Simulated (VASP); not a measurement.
# P (I4/mmm) in VASP: single point with PBE

Aim: the single point of P with PBE.

Everything below comes from runs of VASP 6.6.1. Logs are shortened: lines on timing, memory, paths and dates and some standing lists are left out, and cuts for length are marked.

### 1 The cell of the first run

Symmetry: I4/mmm, No. 139, tetragonal system. The conventional cell has a = 5.947 Å, b = 5.947 Å, c = 3.569 Å, α = 90.00°, β = 90.00°, γ = 90.00°. P (site symmetry m2m) has 4 P at 2.13 to 2.15 Å within 2.8 Å.

The cell was generated, and may not be a known phase.

### 2 Single point, PBE

INCAR reads:

```
SYSTEM = P
  PREC = Accurate
  ENCUT = 520
  EDIFF = 1E-6
  ISMEAR = 0
  SIGMA = 0.1
  LREAL = .False.
  LASPH = .True.
  NELM = 60
  ALGO = Normal
  ISIF = 2
  LWAVE = .False.
  LCHARG = .False.
  GGA = PE
  NBANDS = 18
```

KPOINTS reads:

```
regular mesh
0
Gamma
  6 6 6
  0 0 0
```

POSCAR reads:

```
P
1.0
   -2.9732939800      2.9732939800      1.7845034400
    2.9732939800     -2.9732939800      1.7845034400
    2.9732939800      2.9732939800     -1.7845034400
P
4
Direct
    0.6804985700      0.6804985700      0.3609971300
    0.3195014300      0.3195014300      0.6390028700
    0.3195014300      0.6804985700      0.0000000000
    0.6804985700      0.3195014300      0.0000000000
```

Potentials or basis: VASP PAW PBE potentials, release 64 (P).

Launch:

```bash
cat potpaw_PBE.64/P/POTCAR > POTCAR
mpirun -np 1 vasp_std > vasp.out
```

OUTCAR:

```text
SYSTEM = P
   PREC = Accurate
   ENCUT = 520
   EDIFF = 1E-6
   ISMEAR = 0
   LREAL = .False.
   LASPH = .True.
   NELM = 60
   ISIF = 2
   GGA = PE

 ion  position               nearest neighbor table
   1  0.680  0.680  0.361-   2 2.13   2 2.13   3 2.15   4 2.15
   2  0.320  0.320  0.639-   1 2.13   1 2.13   4 2.15   3 2.15
   3  0.320  0.680  0.000-   4 2.13   4 2.13   2 2.15   1 2.15
   4  0.680  0.320  0.000-   3 2.13   3 2.13   2 2.15   1 2.15

  LATTYP: Found a body centered tetragonal cell.
 ALAT       =     5.9465879600
 C/A-ratio  =     0.6001772620

  Lattice vectors:

 A1 = (  -2.9732939800,   2.9732939800,   1.7845034400)
 A2 = (   2.9732939800,  -2.9732939800,   1.7845034400)
 A3 = (   2.9732939800,   2.9732939800,  -1.7845034400)

Analysis of symmetry for initial positions (statically):
=====================================================================
 Subroutine PRICEL returns:
 Original cell was already a primitive cell.

 Routine SETGRP: Setting up the symmetry group for a
 body centered tetragonal supercell.

 Subroutine GETGRP returns: Found 16 space group operations
 (whereof 16 operations were pure point group operations)
 out of a pool of 16 trial point group operations.

The static configuration has the point symmetry D_4h.

Analysis of symmetry for dynamics (positions and initial velocities):
=====================================================================
 Subroutine PRICEL returns:
 Original cell was already a primitive cell.

 Routine SETGRP: Setting up the symmetry group for a
 body centered tetragonal supercell.

 Subroutine GETGRP returns: Found 16 space group operations
 (whereof 16 operations were pure point group operations)
 out of a pool of 16 trial point group operations.

The dynamic configuration has the point symmetry D_4h.

 Subroutine INISYM returns: Found 16 space group operations
 (whereof 16 operations are pure point group operations),
 and found     1 'primitive' translations

----------------------------------------------------------------------------------------

                                     Primitive cell

  volume of cell :      63.1034

  direct lattice vectors                    reciprocal lattice vectors
    -2.973293980  2.973293980  1.784503440     0.000000000  0.168163661  0.280189989
     2.973293980 -2.973293980  1.784503440     0.168163661  0.000000000  0.280189989
     2.973293980  2.973293980 -1.784503440     0.168163661  0.168163661  0.000000000

  length of vectors
     4.567866757  4.567866757  4.567866757     0.326780426  0.326780426  0.237819330

  position of ions in fractional coordinates (direct lattice)
     0.680498570  0.680498570  0.360997130
     0.319501430  0.319501430  0.639002870
     0.319501430  0.680498570  0.000000000
     0.680498570  0.319501430  0.000000000

  ion indices of the primitive-cell ions
   primitive index   ion index
                 1           1
                 2           2
                 3           3
                 4           4

----------------------------------------------------------------------------------------

 KPOINTS: regular mesh

Automatic generation of k-mesh.
 Grid dimensions read from file:
 generate k-points for:    6    6    6

 Generating k-lattice:

  Cartesian coordinates                     Fractional coordinates (reciprocal lattice)
     0.000000000  0.028027277  0.046698332     0.166666667 -0.000000000  0.000000000
     0.028027277  0.000000000  0.046698332    -0.000000000  0.166666667  0.000000000
     0.028027277  0.028027277  0.000000000     0.000000000  0.000000000  0.166666667

  Length of vectors
     0.054463404  0.054463404  0.039636555

  Shift w.r.t. Gamma in fractional coordinates (k-lattice)
     0.000000000  0.000000000  0.000000000

 Subroutine IBZKPT returns following result:
 ===========================================

 Found     30 irreducible k-points:

 Following reciprocal coordinates:
            Coordinates               Weight
  0.000000  0.000000  0.000000      1.000000
  0.166667  0.000000  0.000000      8.000000
  0.333333  0.000000 -0.000000      8.000000
  0.500000  0.000000 -0.000000      4.000000
  0.166667  0.166667  0.000000      8.000000
  0.333333  0.166667 -0.000000     16.000000
[... 16 lines left out ...]
 -0.333333 -0.333333  0.166667      8.000000
 -0.166667 -0.333333  0.166667      8.000000
 [... further k-points ...]
   k-points           NKPTS =     30   k-points in BZ     NKDIM =     30   number of bands    NBANDS=     18
   number of dos      NEDOS =    301   number of ions     NIONS =      4
   total plane-waves  NPLWV =  46656
   dimension x,y,z NGX =    36 NGY =   36 NGZ =   36
   dimension x,y,z NGXF=    72 NGYF=   72 NGZF=   72
   ions per type =               4
   NGX,Y,Z   is equivalent  to a cutoff of  13.10, 13.10, 13.10 a.u.
   NGXF,Y,Z  is equivalent  to a cutoff of  26.20, 26.20, 26.20 a.u.
 SYSTEM =  P
   PREC   = accura    normal or accurate (medium, high low for compatibility)
   ISTART =      0    job   : 0-new  1-cont  2-samecut
   ICHARG =      2    charge: 1-file 2-atom 10-const
   ISPIN  =      1    spin polarized calculation?
   LNONCOLLINEAR =      F non collinear calculations
   LSORBIT =      F    spin-orbit coupling
   LASPH  =      T    aspherical Exc in radial PAW
   ENCUT  =  520.0 eV  38.22 Ry    6.18 a.u.   8.49  8.49  8.49*2*pi/ulx,y,z
   NELM   =     60;   NELMIN=  2; NELMDL= -5     # of ELM steps
   EDIFF  = 0.1E-05   stopping-criterion for ELM
   LREAL  =      F    real-space projection
   EDIFFG = 0.1E-04   stopping-criterion for IOM
   NSW    =      0    number of steps for IOM
   IBRION =     -1    ionic relax: 0-MD 1-quasi-New 2-CG
   NFREE  =      0    steps in history (QN), initial steepest desc. (CG)
   ISIF   =      2    stress and relaxation
   ISYM   =      2    0-nonsym 1-usesym 2-fastsym
   POTIM  = 0.5000    time-step for ionic-motion
   TEBEG  =    0.0;   TEEND  =   0.0 temperature during run
   PSTRESS=    0.0 pullay stress
   NELECT =      20.0000    total number of electrons
   NUPDOWN=      -1.0000    fix difference up-down
   EMIN   =  10.00;   EMAX   =-10.00  energy-range for DOS
   EFERMI =   0.00;   METHOD = LEGACY
   ISMEAR =     0;   SIGMA  =   0.10  broadening in eV -4-tet -1-fermi 0-gaus
   EFERMI_NEDOS =   21; number of points for ismear=-14 and -15
   IALGO  =     38    algorithm
   IMIX   =      4    mixing-type and parameters
     AMIX     =   0.40;   BMIX     =  1.00
     AMIX_MAG =   1.60;   BMIX_MAG =  1.00
  volume/ion in A,a.u.               =      15.78       106.46
  Fermi-wavevector in a.u.,A,eV,Ry     =   1.116179  2.109272 16.950890  1.245855
  Thomas-Fermi vector in A             =   2.252790
   LORBIT       =      0    0 simple, 1 ext, 2 COOP (PROOUT), +10 PAW based schemes
   GGA     = PE    functional components
   LHFCALC =     F    Hartree Fock is set to
   AEXX    =    0.0000 exact exchange contribution
   IVDW    =     0    specifies the selected vdW correction
   LEPSILON=     F    determine dielectric tensor
   LRPA    =     F    only Hartree local field effects (RPA)
 non-spin polarized calculation
 Gauss-broadening in eV      SIGMA  =   0.10
  energy-cutoff  :      520.00
  volume of cell :       63.10
 maximum number of plane-waves:      1724
 NGX is ok and might be reduce to    36

 number of electron      19.9999998 magnetization

 Free energy of the ion-electron system (eV)
  ---------------------------------------------------
  ext. energy  EPLUGINS =         0.00000000
  ---------------------------------------------------
  free energy    TOTEN  =       -18.11780591 eV

  energy without entropy =      -18.10003525  energy(sigma->0) =      -18.10892058

 E-fermi :   9.1481     XC(G=0): -10.6326

 val. band max:        9.1466331220   @ k =  -0.3333   0.3333   0.1667
 cond. band min:       9.1508528980   @ k =   0.5000   0.0000  -0.0000
 fundamental gap:      0.0042197760
 Fermi energy:         9.1481265958

 k-point     1 :       0.0000    0.0000    0.0000
  band No.  band energies     occupation
      1      -8.6804      2.00000
      2      -3.6087      2.00000
      3      -0.9262      2.00000
      4      -0.9262      2.00000
      5       1.4200      2.00000
      6       3.5330      2.00000
[... 10 lines left out ...]
     17      16.0798      0.00000
     18      17.7310      0.00000

 k-point     2 :       0.1667    0.0000    0.0000
  band No.  band energies     occupation
      1      -8.3392      2.00000
      2      -3.6784      2.00000
      3      -1.4897      2.00000
      4      -0.6439      2.00000
      5       1.5765      2.00000
      6       2.3388      2.00000
[... 10 lines left out ...]
     17      16.5947      0.00000
     18      16.6068      0.00000

 k-point     3 :       0.3333    0.0000   -0.0000
  band No.  band energies     occupation
      1      -7.3930      2.00000
      2      -3.6057      2.00000
      3      -2.9917      2.00000
      4      -1.0609      2.00000
      5       1.0257      2.00000
      6       1.8196      2.00000
[... 10 lines left out ...]
     17      14.4963      0.00000
     18      15.7866      0.00000

 k-point     4 :       0.5000    0.0000   -0.0000
  band No.  band energies     occupation
      1      -6.5305      2.00000
      2      -4.1858      2.00000
      3      -3.4195      2.00000
      4      -1.6532      2.00000
      5       0.7351      2.00000
      6       1.8395      2.00000
[... 375 lines left out ...]
      4       0.1346      2.00000
      5       0.1473      2.00000
      6       1.9133      2.00000
[... 10 lines left out ...]
     17      14.8613      0.00000
     18      15.3958      0.00000

 k-point    23 :      -0.3333   -0.3333    0.1667
  band No.  band energies     occupation
      1      -6.1623      2.00000
      2      -5.0088      2.00000
      3      -4.2907      2.00000
      4      -0.0826      2.00000
      5       0.4480      2.00000
      6       1.5498      2.00000
[... 10 lines left out ...]
     17      15.0203      0.00000
     18      15.1365      0.00000

 k-point    24 :      -0.1667   -0.3333    0.1667
  band No.  band energies     occupation
      1      -6.6433      2.00000
      2      -3.7912      2.00000
      3      -3.5960      2.00000
      4      -1.1625      2.00000
      5      -0.0708      2.00000
      6       2.4210      2.00000
[... 10 lines left out ...]
     17      14.8813      0.00000
     18      16.7960      0.00000

 [... further k-points ...]

------------------------ aborting loop because EDIFF is reached ----------------------------------------

  FORCE on cell =-STRESS in cart. coord.  units (eV):
  Direction    XX          YY          ZZ          XY          YZ          ZX
  --------------------------------------------------------------------------------------
  -------------------------------------------------------------------------------------
  Total        7.2547580      7.2547580      9.8735513      0.0000000      0.0000000      0.0000000
  in kB      184.1961003    184.1961003    250.6864645      0.0000000      0.0000000      0.0000000
  external PRESSURE =     206.3595550 kB  Pullay stress =       0.0000000 kB

 VOLUME and BASIS-vectors are now :
 -----------------------------------------------------------------------------
  energy-cutoff  :      520.00
  volume of cell :       63.10
      direct lattice vectors                 reciprocal lattice vectors
    -2.973293980  2.973293980  1.784503440     0.000000000  0.168163661  0.280189989
     2.973293980 -2.973293980  1.784503440     0.168163661  0.000000000  0.280189989
     2.973293980  2.973293980 -1.784503440     0.168163661  0.168163661  0.000000000

 POSITION                                       TOTAL-FORCE (eV/Angst)
 -----------------------------------------------------------------------------------
      1.07335      1.07335      1.78450         0.011908      0.011908     -0.000000
      1.89994      1.89994     -0.00000        -0.011908     -0.011908      0.000000
      1.07335     -1.07335      1.78450         0.011908     -0.011908      0.000000
     -1.07335      1.07335      1.78450        -0.011908      0.011908      0.000000
 -----------------------------------------------------------------------------------
    total drift:                                0.000000     -0.000000      0.000000

  FREE ENERGIE OF THE ION-ELECTRON SYSTEM (eV)
  ---------------------------------------------------
  free  energy   TOTEN  =       -18.1178059086 eV

  energy  without entropy=      -18.1000352546  energy(sigma->0) =      -18.10892058
```

Wall time 17 s (1 thread of AMD EPYC 9R45 (Zen 5), shared host); peak memory 0.16 GiB.

Results:

| Property | Result |
| --- | --- |
| Free energy | -18.1178 eV |
| Pressure | 20.6 GPa |
| Largest force | 0.017 eV/Å |
| Band gap on the k mesh | zero (bands 10 and 11 overlap by 3.72 eV) |

Forces in eV/Å, atoms in the order of the input:
```
P    0.012  0.012  0.000
P   -0.012 -0.012  0.000
P    0.012 -0.012  0.000
P   -0.012  0.012  0.000
```

Stress tensor (GPa, compression positive):
```
18.42  0.00  0.00
 0.00 18.42  0.00
 0.00  0.00 25.07
```

Levels at points of the mesh, in eV from the Fermi level:
| k point | band 8 | band 9 | band 10 | band 11 | band 12 | band 13 |
| --- | --- | --- | --- | --- | --- | --- |
| (0.00, 0.00, 0.00) | -4.15 | -1.51 | -1.40 | -1.40 | -0.30 | -0.30 |
| (0.50, 0.00, 0.00) | -5.11 | -1.76 | 0.00 | 0.90 | 1.53 | 1.89 |
| (0.50, 0.50, 0.00) | -5.37 | -1.49 | -1.01 | -0.72 | 1.90 | 2.01 |
| (0.50, 0.50, 0.50) | -3.56 | -2.90 | -0.33 | 1.21 | 1.97 | 2.15 |

Caveat: the stress differs along the axes, from 18 to 25 GPa.
